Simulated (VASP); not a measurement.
Crystal: LiBr.

```
Br Li
1.0
     0.00000    2.75065    2.75065
     2.75065    0.00000    2.75065
     2.75065    2.75065    0.00000
Br Li
1 1
Direct
  0.50000 0.50000 0.50000
  0.00000 0.00000 0.00000
```

```yaml
Program: VASP 6.6.1
Task: relaxation of cell and atoms
Functional: PBEsol
Dispersion: D3(BJ)
Potentials_or_basis: VASP PAW PBE potentials, release 64 (Br, Li_sv)
Cutoff: 750 eV
k_mesh: 5 × 5 × 5
Occupations: gaussian, width 0.01 eV
Spin: non-collinear spin, zero start, spin-orbit coupling
Starting_moments: "[[0.0, 0.0, 0.0], [0.0, 0.0, 0.0]] μB"
```

At the start: pressure -2.8 GPa; volume 20.81 Å³/atom.

Question: Where does the relaxation end?

Answer: Over 4 steps the energy falls by 20.8 meV/atom and the volume is 18.67 Å³/atom (-10.3 %); space group Fm-3m (No. 225, to 0.1 Å) before and after; moment 0.00 μB per cell.

Step by step:
| step | energy change (eV) | largest force (eV/Å) | pressure (GPa) | volume (Å³) |
| --- | --- | --- | --- | --- |
| 1 | 0.0000 | 0.0000 | -2.84 | 41.62 |
| 2 | -0.0308 | 0.0000 | -1.60 | 39.44 |
| 3 | -0.0415 | 0.0000 | -0.20 | 37.59 |
| 4 | -0.0416 | 0.0000 | 0.02 | 37.35 |

Final structure:
```xyz
2
Lattice="0.0000 2.6531 2.6531 2.6531 0.0000 2.6531 2.6531 2.6531 0.0000" Properties=species:S:1:pos:R:3 pbc="T T T"
Br    2.6531    2.6531    2.6531
Li    5.3061    5.3061    5.3061
```

Caveat: the k points lie up to 0.41 Å⁻¹ apart in the final cell; the PAW data sets were made with another functional, which shifts forces and pressure a little.

Run time: the PBEsol+D3(BJ) cell relaxation with spin-orbit coupling behind this (2 atoms in its input) needed 3.4 min on one MPI rank of Intel Xeon Platinum 8375C (Ice Lake). The command was `mpirun -np 1 vasp_ncl > vasp.out`. The host was shared with other jobs.
